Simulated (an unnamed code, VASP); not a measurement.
Ti7Al24: VASP beside the unnamed code

```
Ti Al
1.0
     7.68950    0.00000    0.00000
     0.00000    7.68950    0.00000
     0.00000    0.00000    8.62372
Ti Al
7 24
Direct
  0.00226 0.99621 0.99983
  0.00227 0.50103 0.99983
  0.24991 0.24856 0.49978
  0.49753 0.99618 0.99983
  0.74985 0.24853 0.49977
  0.49751 0.50103 0.99984
  0.74989 0.74858 0.49981
  0.01146 0.98697 0.49981
  0.24991 0.24862 0.99982
  0.99884 0.24861 0.25054
  0.24984 0.00411 0.75272
  0.99885 0.24864 0.74908
  0.24988 0.00412 0.24689
  0.01151 0.51018 0.49983
  0.24989 0.74862 0.99981
  0.99446 0.74858 0.24692
  0.24992 0.49313 0.75278
  0.99442 0.74861 0.75275
  0.24990 0.49305 0.24688
  0.48834 0.98691 0.49982
  0.74989 0.24862 0.99981
  0.50095 0.24855 0.25054
  0.74988 0.99967 0.74908
  0.50091 0.24856 0.74907
  0.74992 0.99960 0.25054
  0.48827 0.51016 0.49979
  0.74991 0.74860 0.99980
  0.50535 0.74861 0.24691
  0.74986 0.49755 0.74909
  0.50537 0.74861 0.75272
  0.74989 0.49758 0.25054
```

Alike in both runs: task single point; functional PBEsol; k mesh 2 × 2 × 2; occupations methfessel-paxton of order 1, width 0.1 eV; no spin polarisation.

|  | VASP | unnamed code |
| --- | --- | --- |
| version | VASP 6.6.1 | unnamed code |
| potentials or method | VASP PAW PBE potentials, release 64 (Ti_sv, Al) | plane-wave PAW DFT |
| plane-wave cutoff (eV) | 400 | 420 |
| valence electrons in the cell | 156 | 156 |

|  | VASP | unnamed code | unnamed code less VASP |
| --- | --- | --- | --- |
| rms of the force components (eV/Å) | 0.016 | 0.017 | +0.0017 |

VASP's potentials were made for PBE, not for PBEsol, and the unnamed code warns of the same on its side.

The k mesh is coarse, so the values compare programs but aren't converged.

Cost of the runs:

|  | VASP | unnamed code |
| --- | --- | --- |
| wall time | not given | 12 s |
| run on | 1 core | 4 threads |
| processor | virtual AMD Turin | Intel Xeon Platinum 8259CL (Skylake/Cascade Lake) |
| launch command | `mpirun -np 1 vasp_std > vasp.out` | `dft run input.yaml --threads 4 --pin off --max-ram 9420MiB --backend cpu --events-out ev --progress --plain --runs-dir out` |

Each run was timed once on a shared host, so it is rough. A run may also have computed things that aren't shown. The unnamed code was a development build. These times show the scale of the cost.
